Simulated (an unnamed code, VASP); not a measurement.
## Rh: VASP beside the unnamed code

Contents of INCAR:

```
SYSTEM = Rh
ALGO     = Fast           ! electronic algorithm
EDIFF    = 1E-7           ! SCF threshold, eV
ENCUT    = 520            ! plane-wave cutoff, eV
GGA      = PS             ! functional
ISIF     = 2              ! what is computed and relaxed
ISMEAR   = 0              ! smearing method
LASPH    = .TRUE.         ! aspherical terms in the spheres
LCHARG   = .FALSE.        ! write CHGCAR
LREAL    = .FALSE.        ! projectors in reciprocal space
LWAVE    = .FALSE.        ! write WAVECAR
NBANDS   = 14             ! bands
NELM     = 100            ! most SCF steps
PREC     = Accurate       ! precision mode
SIGMA    = 0.15           ! smearing width, eV
```

File KPOINTS:

```
k-points
0
G
  22 22 22
  0 0 0
```

File POSCAR:

```
Rh
1.0
    0.0000000000      1.9490887500      1.9966275000
    1.9490887500      0.0000000000      1.9966275000
    1.9490887500      1.9490887500      0.0000000000
Rh
1
Direct
    0.0000000000      0.0000000000      0.0000000000
```

Input for the unnamed code:

```yaml
crystal:
  lattice:
    - [0.0, 1.94908875, 1.9966275]
    - [1.94908875, 0.0, 1.9966275]
    - [1.94908875, 1.94908875, 0.0]
  atoms:
    - { symbol: Rh, position: [0.0, 0.0, 0.0] }
basis:
  ecutwfc: 420
kpoints:
  mp_grid: { grid: [22, 22, 22] }
hamiltonian:
  xc: pbesol
scf:
  occupations: { method: gaussian, width: 0.15 }
output:
  forces: true
  stress: true
  eigenvalues: true
```

Change from the starting cell: strain +0.025 along x and y, +0.050 along z, atoms carried along.

Alike in both runs: task single point; functional PBEsol; k mesh 22 × 22 × 22; occupations gaussian, width 0.15 eV; no spin polarisation.

|  | VASP | unnamed code |
| --- | --- | --- |
| version | VASP 6.6.1 | unnamed code |
| potentials or method | VASP PAW PBE potentials, release 64 (Rh_pv) | scalar-relativistic, plane waves, PAW |
| plane-wave cutoff (eV) | 520 | 420 |
| valence electrons in the cell | 15 | 17 |

VASP gave:

* gap on the k mesh at the Fermi level (eV): none
* pressure (GPa): -25.3
* traceless stress, the component that is largest in VASP (GPa): -2.99

Question: Estimate the unnamed code's values.

Answer: gap on the k mesh at the Fermi level (eV): none; pressure (GPa): -25.3; traceless stress, the component that is largest in VASP (GPa): -3.00.

VASP's potentials were made for PBE, not for PBEsol. A gap of «none» marks a metal or a gap that the smearing closes. VASP's potentials hold 15 valence electrons a cell and the unnamed code's 17, so a difference there can come from the potentials and not from the codes.

Cost of the runs:

- unnamed code: 5.6 s of wall time on 1 thread of an Intel Xeon Platinum 8488C (Sapphire Rapids), started by `dft run input.yaml --threads 1 --pin off --max-ram 2560MiB --backend cpu --events-out ev --progress --plain --runs-dir out`.

Each run was timed once on a shared host, so it is rough. A run may also have computed things that aren't shown. The unnamed code was a development build. These times show the scale of the cost.
